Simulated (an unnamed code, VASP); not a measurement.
**HfO2 in VASP and in the unnamed code**

Contents of INCAR:

```
SYSTEM = HfO2
ALGO     = Normal         ! electronic algorithm
EDIFF    = 1E-6           ! SCF threshold, eV
EDIFFG   = -0.04          ! ionic threshold
ENCUT    = 600            ! plane-wave cutoff, eV
GGA      = PE             ! functional
IBRION   = 2              ! ionic algorithm
ISIF     = 3              ! what is computed and relaxed
ISMEAR   = 0              ! smearing method
LASPH    = .True.         ! aspherical terms in the spheres
LCHARG   = .False.        ! write CHGCAR
LREAL    = .False.        ! projectors in reciprocal space
LWAVE    = .False.        ! write WAVECAR
NELM     = 60             ! most SCF steps
NSW      = 90             ! ionic steps
PREC     = Accurate       ! precision mode
SIGMA    = 0.1            ! smearing width, eV
```

KPOINTS

```
k-points
0
Gamma
  6 6 6
  0 0 0
```

The input POSCAR:

```
HfO2
1.0
    1.4919847344      0.8613977880      4.5061755668
   -1.4919847344      0.8613977880      4.5061755668
    0.0000000000     -1.7227955761      4.5061755668
Hf O
1 2
Direct
    0.0000000000      0.0000000000      0.0000000000
    0.7500000000      0.7500000000      0.7500000000
    0.2500000000      0.2500000000      0.2500000000
```

Input for the unnamed code:

```yaml
crystal:
  lattice:
    - [1.4919847344, 0.861397788, 4.5061755668]
    - [-1.4919847344, 0.861397788, 4.5061755668]
    - [0.0, -1.7227955761, 4.5061755668]
  atoms:
    - { symbol: Hf, position: [0.0, 0.0, 0.0] }
    - { symbol: O, position: [0.75, 0.75, 0.75] }
    - { symbol: O, position: [0.25, 0.25, 0.25] }
basis:
  ecutwfc: 420
kpoints:
  mp_grid: { grid: [6, 6, 6] }
hamiltonian:
  xc: pbe
scf:
  occupations: { method: gaussian, width: 0.1 }
  lower_state_search: "off"
output:
  forces: true
  stress: true
  eigenvalues: true
relax:
  adjacent_minimum: "off"
  f_tol: 0.04
  max_steps: 70
  cell: { stress_tol: 0.4 }
```

Alike in both runs: task relaxation of cell and atoms; functional PBE; k mesh 6 × 6 × 6; occupations gaussian, width 0.1 eV; no spin polarisation.

|  | VASP | unnamed code |
| --- | --- | --- |
| version | VASP 6.6.1 | unnamed code |
| potentials or method | VASP PAW PBE potentials, release 64 (Hf_pv, O), cutoff 600 eV | scalar-relativistic, plane waves, PAW |
| valence electrons in the cell | 22 | 38 |

|  | VASP | unnamed code | unnamed code less VASP |
| --- | --- | --- | --- |
| gap on the k mesh at the Fermi level, each at its own relaxed structure (eV) | 4.54 | 4.42 | -0.121 |
| relaxed volume (Å³/atom) | 14.00 | 13.96 | -0.032 |
| relaxed length of the cell vector where the two differ most in proportion (Å) | 4.964 | 4.911 | -0.0536 |

VASP's potentials hold 22 valence electrons a cell and the unnamed code's 38, so a difference there can come from the potentials and not from the codes.

Neither program's run includes spin-orbit coupling. Noted on VASP's run: the volume moved by over 15 %.

How long it took:

|  | VASP | unnamed code |
| --- | --- | --- |
| wall time | not given | 21 s |
| run on | 1 core | 1 thread |
| processor | Intel Xeon 8259CL | Intel Xeon Platinum 8259CL (Skylake/Cascade Lake) |
| launch command | `mpirun -np 1 vasp_std > vasp.out` | `dft run input.yaml --threads 1 --pin off --max-ram 2560MiB --backend cpu --events-out ev --progress --plain --runs-dir out` |

Each time is that of a single run on a shared host, so it is rough. The unnamed code's time covers its whole relaxation, of 9 steps. The unnamed code was a development build.
